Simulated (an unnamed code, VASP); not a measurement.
## Si3B5: VASP beside the unnamed code

```
Si B
1.0
     4.55063    0.02194   -0.01549
     0.02194    4.53199   -0.02633
    -0.01549   -0.02633    4.49359
Si B
3 5
Cartesian
  2.2745 2.2393 4.5662
  2.2175 4.5333 2.1017
  4.5698 2.3153 2.2657
  0.0318 -0.0263 -0.0470
  0.9731 3.5452 3.4933
  3.5926 1.0246 3.4424
  3.5427 3.5161 0.9443
  1.0263 0.9630 1.0405
```

Change from the starting cell: cell x1, atoms moved at random (sigma 0.05 Å) and cell strained at random (1.5 %), then relaxed without symmetry.

Alike in both runs: task relaxation of cell and atoms; functional PBE; k mesh 6 × 6 × 6; occupations gaussian, width 0.2 eV; no spin polarisation.

|  | VASP | unnamed code |
| --- | --- | --- |
| version | VASP 6.6.1 | unnamed code |
| potentials or method | VASP PAW PBE potentials, release 64 (Si, B) | scalar-relativistic, plane waves, PAW |
| plane-wave cutoff (eV) | 600 | 420 |
| valence electrons in the cell | 27 | 27 |

The unnamed code gave:

```
gap on the k mesh at the Fermi level, each at its own relaxed structure (eV)  : none
relaxed volume (Å³/atom)                                                      : 11.58
relaxed length of the cell vector where the two differ most in proportion (Å) : 4.530
```

What did VASP give for the same quantities?

gap on the k mesh at the Fermi level, each at its own relaxed structure (eV): none; relaxed volume (Å³/atom): 11.58; relaxed length of the cell vector where the two differ most in proportion (Å): 4.525.

A gap of «none» marks a metal or a gap that the smearing closes.

Time and hardware:

|  | VASP | unnamed code |
| --- | --- | --- |
| wall time | not given | 31 s |
| run on | 1 core | 1 thread |
| processor | Intel Xeon 6975P-C (Granite Rapids) | AMD EPYC 9R45 (Zen 5) |
| launch command | `mpirun -np 1 vasp_std > vasp.out` | `dft run input.yaml --threads 1 --pin off --max-ram 2560MiB --backend cpu --events-out ev --progress --plain --runs-dir out` |

Each run was timed once on a shared host, so it is rough. The unnamed code's time covers its whole relaxation, of 5 steps. The unnamed code was a development build. These times show the scale of the cost.
